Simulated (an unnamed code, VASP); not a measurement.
Given: the input of a run of the unnamed code on AlNi.

Contents of input.yaml:

```yaml
crystal:
  lattice:
    - [1.938694, -1.95319015, 0.0]
    - [1.938694, 1.95319015, 0.0]
    - [0.0, 0.0, 3.0994300413]
  atoms:
    - { symbol: Ni, position: [0.5, 0.5, 0.5], spin: 1.0 }
    - { symbol: Al, position: [0.0, 0.0, 0.0] }
hamiltonian:
  xc: pbesol
  pseudopotentials: { kind: paw }
magnetization:
  spin_polarized: true
kpoints:
  mp_grid: { grid: [10, 10, 9] }
scf:
  occupations: { method: fermi_dirac, width: 0.05 }
output:
  forces: true
  stress: true
  eigenvalues: true
relax:
  f_tol: 0.01
  max_steps: 40
  cell: { stress_tol: 0.05 }
```

Potentials or basis: unnamed-code PAW.

Launch:

```sh
$ dft run input.yaml --threads 2 --pin off --max-ram 5632MiB --backend cpu --events-out ev --progress --plain --runs-dir out
```

Q: Set up the same calculation for VASP 6.6.1. Potentials there: VASP PAW PBE potentials, release 64 (Ni, Al).

A: As run (the cutoff follows the program's own potentials):

INCAR

```
SYSTEM = AlNi
PREC     = Accurate       ! precision mode
ENCUT    = 600            ! plane-wave cutoff, eV
EDIFF    = 1E-7           ! SCF threshold, eV
ISMEAR   = -1             ! smearing method
SIGMA    = 0.05           ! smearing width, eV
LREAL    = .FALSE.        ! projectors in reciprocal space
LASPH    = .TRUE.         ! aspherical terms in the spheres
NELM     = 150            ! most SCF steps
ALGO     = Normal         ! electronic algorithm
ISIF     = 3              ! what is computed and relaxed
LWAVE    = .FALSE.        ! write WAVECAR
LCHARG   = .FALSE.        ! write CHGCAR
ISPIN    = 2              ! spin polarisation
MAGMOM   = 1 0            ! initial moments
LORBIT   = 11             ! projections on sites
LMAXMIX  = 4              ! l up to which the mixer works
GGA      = PS             ! functional
IBRION   = 2              ! ionic algorithm
NSW      = 60             ! ionic steps
EDIFFG   = -0.01          ! ionic threshold
```

Contents of KPOINTS:

```
Automatic mesh
0
G
  10 10 9
  0 0 0
```

File POSCAR:

```
AlNi
1.0
    1.9386940000     -1.9531901500      0.0000000000
    1.9386940000      1.9531901500      0.0000000000
    0.0000000000      0.0000000000      3.0994300413
Ni Al
1 1
Direct
    0.5000000000      0.5000000000      0.5000000000
    0.0000000000      0.0000000000      0.0000000000
```

Potentials or basis: VASP PAW PBE potentials, release 64 (Ni, Al).

The run is started by

```bash
$ cat potpaw_PBE.64/Ni/POTCAR potpaw_PBE.64/Al/POTCAR > POTCAR
$ mpirun -np 1 vasp_std > vasp.out
```

Both were run:

|  | VASP | unnamed code | unnamed code less VASP |
| --- | --- | --- | --- |
| gap on the k mesh at the Fermi level, each at its own relaxed structure (eV) | none | none | - |
| net moment per atom (μB) | 0.00 | 0.00 | 0.000 |
| relaxed volume (Å³/atom) | 11.73 | 11.72 | -0.007 |
| relaxed length of the cell vector where the two differ most in proportion (Å) | 2.868 | 2.865 | -0.0035 |

VASP's potentials were made for PBE, not for PBEsol. A gap of «none» marks a metal or a gap that the smearing closes. VASP's potentials hold 13 valence electrons a cell and the unnamed code's 21, so a difference there can come from the potentials and not from the codes.

Noted on the unnamed code's run: the plane-wave basis is chosen anew once the cell has moved, so the energies of steps on either side of that aren't comparable.

How long it took:

|  | unnamed code | VASP |
| --- | --- | --- |
| wall time | 94 s | not given |
| run on | 2 threads | 1 core |
| processor | AMD EPYC (Zen 3) | Intel Xeon Platinum 8488C (Sapphire Rapids) |
| launch command | `dft run input.yaml --threads 2 --pin off --max-ram 5632MiB --backend cpu --events-out ev --progress --plain --runs-dir out` | `mpirun -np 1 vasp_std > vasp.out` |

Each run was timed once on a shared host, so it is rough. The unnamed code's time covers its whole relaxation, of 8 steps. The unnamed code was a development build. These times show the scale of the cost.
